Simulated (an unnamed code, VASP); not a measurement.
**KRu2: VASP beside the unnamed code**

File INCAR:

```
SYSTEM = KRu2
PREC = Accurate
ENCUT = 600
EDIFF = 1E-7
ISMEAR = 0
SIGMA = 0.1
LREAL = .FALSE.
LASPH = .TRUE.
NELM = 120
ALGO = Normal
ISIF = 3
LWAVE = .FALSE.
LCHARG = .FALSE.
GGA = PE
IBRION = 2
NSW = 90
EDIFFG = -0.04
GGA_COMPAT = .FALSE.
NELMIN = 4
```

KPOINTS

```
Automatic mesh
0
G
  6 6 2
  0 0 0
```

The input POSCAR:

```
KRu2
1.0
    3.7008016800      0.0000000000      0.0000000000
   -1.8504008400      3.2049882700      0.0000000000
    0.0000000000      0.0000000000      8.0576792700
K Ru
1 2
Direct
    0.0000000000      0.0000000000      0.0000000000
    0.6666666700      0.3333333300      0.6263044100
    0.3333333300      0.6666666700      0.3736955900
```

Input for the unnamed code:

```yaml
crystal:
  lattice:
    - [3.70080168, 0.0, 0.0]
    - [-1.85040084, 3.20498827, 0.0]
    - [0.0, 0.0, 8.05767927]
  atoms:
    - { symbol: K, position: [0.0, 0.0, 0.0] }
    - { symbol: Ru, position: [0.66666667, 0.33333333, 0.62630441] }
    - { symbol: Ru, position: [0.33333333, 0.66666667, 0.37369559] }
basis:
  ecutwfc: 420
kpoints:
  mp_grid: { grid: [6, 6, 2] }
hamiltonian:
  xc: pbe
scf:
  occupations: { method: gaussian, width: 0.1 }
  lower_state_search: "off"
output:
  forces: true
  stress: true
  eigenvalues: true
relax:
  adjacent_minimum: "off"
  f_tol: 0.04
  max_steps: 70
  cell: { stress_tol: 0.4 }
```

Alike in both runs: task relaxation of cell and atoms; functional PBE; k mesh 6 × 6 × 2; occupations gaussian, width 0.1 eV; no spin polarisation.

|  | VASP | unnamed code |
| --- | --- | --- |
| version | VASP 6.6.1 | unnamed code |
| potentials or method | VASP PAW PBE potentials, release 64 (K_sv, Ru_sv), cutoff 600 eV | scalar-relativistic, plane waves, PAW |
| valence electrons in the cell | 41 | 41 |

The unnamed code gave:

* gap on the k mesh at the Fermi level, each at its own relaxed structure (eV): none
* relaxed volume (Å³/atom): 26.05
* relaxed length of the cell vector where the two differ most in proportion (Å): 3.766

Problem. Estimate VASP's values.

Solution. gap on the k mesh at the Fermi level, each at its own relaxed structure (eV): none; relaxed volume (Å³/atom): 18.40; relaxed length of the cell vector where the two differ most in proportion (Å): 2.845.

A gap of «none» marks a metal or a gap that the smearing closes. One of these differences is far larger than is usual between the two programs; its cause wasn't traced.

The k mesh is coarse, so the values compare programs but aren't converged. Noted on VASP's run: the volume moved by over 15 %.

Run times:

- unnamed code: 18 s of wall time on 1 thread of an Arm Neoverse V2, started by `dft run input.yaml --threads 1 --pin off --max-ram 2048MiB --backend cpu --events-out ev --progress --plain --runs-dir out`.

Each run was timed once on a shared host, so it is rough. The unnamed code's time covers its whole relaxation, of 10 steps. The unnamed code was a development build. These times show the scale of the cost.
